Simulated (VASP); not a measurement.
Wanted: the native input for a VASP 6.6.1 run.

| Property | Result |
| --- | --- |
| Task | single point |
| Functional | PBE |
| Dispersion | D3(BJ) |
| Potentials or basis | VASP PAW PBE potentials, release 64 (Cd, Te) |
| Cutoff | 400 eV |
| k mesh | 9 × 9 × 1 |
| Occupations | gaussian, width 0.02 eV |
| Spin | no spin polarisation |
| Dipole correction | yes |
| Further INCAR settings | ALGO = Normal; EDIFF = 1e-06; NBANDS = 16; NELMDL = -8 |

The structure of CdTe lies in POSCAR:

```
CdTe
1.0
    4.3290000000      0.0000000000      0.0000000000
   -2.1645000000      3.7490239730      0.0000000000
    0.0000000000      0.0000000000     28.0000000000
Cd Te
1 1
Direct
    0.3333333333      0.6666666667      0.5051071429
    0.6666666667      0.3333333333      0.4948928571
```

One way to write it, as run:

INCAR

```
SYSTEM = CdTe
ALGO     = Normal         ! electronic algorithm
DIPOL    = 0.5 0.5 0.500
EDIFF    = 1E-6           ! SCF threshold, eV
ENCUT    = 400            ! plane-wave cutoff, eV
GGA      = PE             ! functional
GGA_COMPAT= .False.      
IDIPOL   = 3            
ISIF     = 2              ! what is computed and relaxed
ISMEAR   = 0              ! smearing method
IVDW     = 12             ! dispersion correction
LASPH    = .True.         ! aspherical terms in the spheres
LCHARG   = .False.        ! write CHGCAR
LDIPOL   = .True.       
LREAL    = .False.        ! projectors in reciprocal space
LWAVE    = .False.        ! write WAVECAR
NBANDS   = 16             ! bands
NELM     = 120            ! most SCF steps
NELMDL   = -8           
PREC     = Accurate       ! precision mode
SIGMA    = 0.02           ! smearing width, eV
```

KPOINTS

```
k-points
0
Gamma
  9 9 1
  0 0 0
```

Potentials or basis: VASP PAW PBE potentials, release 64 (Cd, Te).

Launch:

```console
$ cat potpaw_PBE.64/Cd/POTCAR potpaw_PBE.64/Te/POTCAR > POTCAR
$ mpirun -np 1 vasp_std > vasp.out
```

It gave:

The largest force is 0.623 eV/Å. The band gap on the k mesh is 1.86 eV. The dispersion energy per atom is -0.185 eV.

Caveat: spin-orbit coupling is left out, which moves the levels of the heavy elements.

It took 60 s on 1 thread of Intel Xeon 8481C, on a shared host, peak memory 0.38 GiB.
